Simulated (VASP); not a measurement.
A run of VASP 6.6.1 is set up as follows.

Contents of INCAR:

```
SYSTEM = Li31BF32
PREC = Accurate
ENCUT = 650
EDIFF = 1E-6
ISMEAR = -1
SIGMA = 0.05
LREAL = Auto
LASPH = .True.
NELM = 120
ALGO = Normal
ISIF = 2
LWAVE = .False.
LCHARG = .False.
GGA = PS
NELECT = 318.0
ISYM = 0
NBANDS = 198
GGA_COMPAT = .False.
```

Contents of KPOINTS:

```
Automatic mesh
0
Gamma
  1 1 1
  0.25 0.25 0.25
```

POSCAR

```
Li31BF32
1.0
    8.0151850000      0.0000000000      0.0000000000
    0.0000000000      8.0151850000      0.0000000000
    0.0000000000      0.0000000000      8.0151850000
F Li B
32 31 1
Direct
    0.2517140000      0.0001660000      0.0018540000
    0.2576960000      0.0002020000      0.5011180000
    0.2518410000      0.5001750000      0.0082980000
    0.2275270000      0.5000960000      0.4974510000
    0.7465870000      0.0001710000      0.0005690000
    0.7356990000      0.0001590000      0.5008530000
    0.7490150000      0.5001750000      0.0024480000
    0.7279430000      0.5002240000      0.4797730000
    0.9986740000      0.2502780000      0.0012520000
    0.9959950000      0.2491490000      0.4995080000
    0.9986810000      0.7500600000      0.0012600000
    0.9960340000      0.7511710000      0.4994940000
    0.5004400000      0.2491730000      0.0039000000
    0.4969360000      0.3432020000      0.5031300000
    0.5004260000      0.7511830000      0.0039410000
    0.4968050000      0.6571410000      0.5030060000
    0.9993640000      0.0001670000      0.2533430000
    0.9980790000      0.0001730000      0.7482210000
    0.9974910000      0.5001640000      0.2509300000
    0.9916340000      0.5001630000      0.7480900000
    0.4990810000      0.0001760000      0.2642260000
    0.4988140000      0.0001350000      0.7422380000
    0.5201670000      0.5001160000      0.2719940000
    0.5024800000      0.5002470000      0.7724060000
    0.2568930000      0.2522890000      0.2555430000
    0.2525670000      0.2517380000      0.7474010000
    0.2569100000      0.7480440000      0.2555760000
    0.2525330000      0.7486010000      0.7473650000
    0.7433380000      0.2507660000      0.2565910000
    0.7443580000      0.2522920000      0.7430310000
    0.7433410000      0.7495720000      0.2565950000
    0.7443860000      0.7480520000      0.7430450000
    0.0012930000      0.0001690000      0.9986460000
    0.0100200000      0.0001810000      0.5025190000
    0.0057720000      0.5001690000      0.9941540000
    0.0033850000      0.5001730000      0.5042540000
    0.4974140000      0.0001570000      0.9899210000
    0.4936800000      0.0001710000      0.5062470000
    0.4956710000      0.5001660000      0.9965470000
    0.2462700000      0.2501920000      0.9999320000
    0.2325370000      0.2604190000      0.5020480000
    0.2462800000      0.7501200000      0.9999490000
    0.2325620000      0.7398580000      0.5020430000
    0.7523780000      0.2462920000      0.9987270000
    0.7684680000      0.2307210000      0.5024830000
    0.7523850000      0.7540580000      0.9987470000
    0.7685220000      0.7696430000      0.5025190000
    0.2465420000      0.0001540000      0.2511550000
    0.2486650000      0.0001690000      0.7512700000
    0.2304740000      0.5001280000      0.2529630000
    0.2544310000      0.5001690000      0.7455030000
    0.7524160000      0.0001680000      0.2475210000
    0.7487790000      0.0001840000      0.7533910000
    0.7749370000      0.5001660000      0.2250010000
    0.7469730000      0.5002110000      0.7694640000
    0.0011870000      0.2462820000      0.2475500000
    0.9999910000      0.2502160000      0.7536490000
    0.0012030000      0.7540430000      0.2475570000
    0.0000070000      0.7501490000      0.7536610000
    0.4974200000      0.2306890000      0.2314100000
    0.4978890000      0.2604740000      0.7673660000
    0.4974550000      0.7696210000      0.2314610000
    0.4978830000      0.7399310000      0.7673990000
    0.5519220000      0.5001690000      0.4480190000
```

Potentials or basis: VASP PAW PBE potentials, release 64 (F, Li_sv, B).

Run with:

```bash
$ cat potpaw_PBE.64/F/POTCAR potpaw_PBE.64/Li_sv/POTCAR potpaw_PBE.64/B/POTCAR > POTCAR
$ mpirun -np 1 vasp_std > vasp.out
```

(1) Estimate the largest force.

Answers

(1) 0.189 eV/Å.

Caveat: the cell carries a net charge on a neutralising background, which shifts energy and pressure; the PAW data sets were made with another functional, which shifts forces and pressure a little.

Cost: the PBEsol single point behind this (64 atoms in its input) took 23 min of wall time on one MPI rank of AMD EPYC 7R13. The host was shared with other jobs.
